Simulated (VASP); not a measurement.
Write the native input for VASP 6.6.1 that does the following.

| Property | Result |
| --- | --- |
| Task | single point |
| Functional | PBE |
| Potentials or basis | VASP PAW PBE potentials, release 64 (Hf_pv, Sn_d, Te) |
| Cutoff | 520 eV |
| k mesh | 6 × 6 × 6 |
| Occupations | gaussian, width 0.1 eV |
| Spin | no spin polarisation |
| Dipole correction | no |
| Further INCAR settings | ALGO = Fast; EDIFF = 1e-06; NBANDS = 58 |

The structure of Hf3SnTe8 lies in POSCAR:

```
Hf3SnTe8
1.0
    7.2926042432     -4.0495732811     -0.0009106511
    7.2926042432      4.0495732811     -0.0009106511
   -0.0051694739      0.0000000000      7.0151417949
Hf Sn Te
3 1 8
Direct
    0.0000000000      0.0000000000      0.0000000000
    0.2466523193      0.7533476807      0.5000000000
    0.7533476807      0.2466523193      0.5000000000
    0.5000000000      0.5000000000      0.0000000000
    0.8784074940      0.8784074940      0.3305288089
    0.3788939184      0.3788939184      0.3545874061
    0.1157210628      0.6414791545      0.8277975339
    0.6414791545      0.1157210628      0.8277975339
    0.8842789372      0.3585208455      0.1722024661
    0.3585208455      0.8842789372      0.1722024661
    0.1215925060      0.1215925060      0.6694711911
    0.6211060816      0.6211060816      0.6454125939
```

The input as run:

INCAR

```
SYSTEM = Hf3SnTe8
  PREC = Accurate
  ENCUT = 520
  EDIFF = 1E-6
  ISMEAR = 0
  SIGMA = 0.1
  LREAL = .False.
  LASPH = .True.
  NELM = 100
  ALGO = Fast
  ISIF = 2
  LWAVE = .False.
  LCHARG = .False.
  GGA = PE
  NBANDS = 58
  KPAR = 4
```

KPOINTS

```
Automatic mesh
0
Gamma
  6 6 6
  0 0 0
```

Potentials or basis: VASP PAW PBE potentials, release 64 (Hf_pv, Sn_d, Te).

The run is started by

```bash
$ cat potpaw_PBE.64/Hf_pv/POTCAR potpaw_PBE.64/Sn_d/POTCAR potpaw_PBE.64/Te/POTCAR > POTCAR
$ mpirun -np 4 vasp_std > vasp.out
```

It gave:

```json
{
 "Pressure": "-0.1 GPa",
 "Largest force": "0.026 eV/Å",
 "Band gap on the k mesh": "zero (bands 46 and 47 overlap by 0.84 eV)"
}
```

Caveat: spin-orbit coupling is left out, which moves the levels of the heavy elements.

Wall time 17 min on 4 MPI ranks on Oxide Virtual Turin-like Processor, on a shared host, peak memory 1.4 GiB a rank.
